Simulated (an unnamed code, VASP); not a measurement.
**Sn2Bi3O3: VASP beside the unnamed code**

```xyz
8
Lattice="4.7194 0.0000 0.0000 -2.3597 4.0871 0.0000 0.0000 0.0000 9.7972" Properties=species:S:1:pos:R:3 pbc="T T T"
Sn    0.0000    0.0000    2.7376
Sn    0.0000    0.0000    7.0596
Bi    0.0000    2.7247    4.8986
Bi    2.3597    1.3624    4.8986
Bi    0.0000    0.0000    4.8986
O     2.3597    0.0000    0.0000
O    -1.1798    2.0436    0.0000
O     1.1798    2.0436    0.0000
```

Alike in both runs: task relaxation of cell and atoms; functional PBE; k mesh 4 × 4 × 2; occupations gaussian, width 0.2 eV; no spin polarisation.

|  | VASP | unnamed code |
| --- | --- | --- |
| version | VASP 6.6.1 | unnamed code |
| potentials or method | VASP PAW PBE potentials, release 64 (Sn_d, Bi_d, O), cutoff 600 eV | scalar-relativistic, plane waves, PAW |
| valence electrons in the cell | 91 | 91 |

The unnamed code gave:

```
gap on the k mesh at the Fermi level, each at its own relaxed structure (eV) : none
relaxed volume (Å³/atom)                                                     : 28.14
relaxed length of the cell vector where the two differ most in proportion (Å)              : 9.319
```

Problem. Estimate VASP's values.

Solution. gap on the k mesh at the Fermi level, each at its own relaxed structure (eV): none; relaxed volume (Å³/atom): 27.81; relaxed length of the cell vector where the two differ most in proportion (Å): 9.203.

A gap of «none» marks a metal or a gap that the smearing closes.

The k mesh is coarse, so the values compare programs but aren't converged. Spin-orbit coupling is off throughout. Noted on VASP's run: the volume moved by over 15 %.

Cost of the runs:

- unnamed code: 37 s of wall time on 1 thread of an AMD EPYC 9R45 (Zen 5), started by `dft run input.yaml --threads 1 --pin off --max-ram 2560MiB --backend cpu --events-out ev --progress --plain --runs-dir out`.

Each time is that of a single run on a shared host, so it is rough. The unnamed code's time covers its whole relaxation, of 13 steps. The unnamed code was a development build. These times show the scale of the cost.
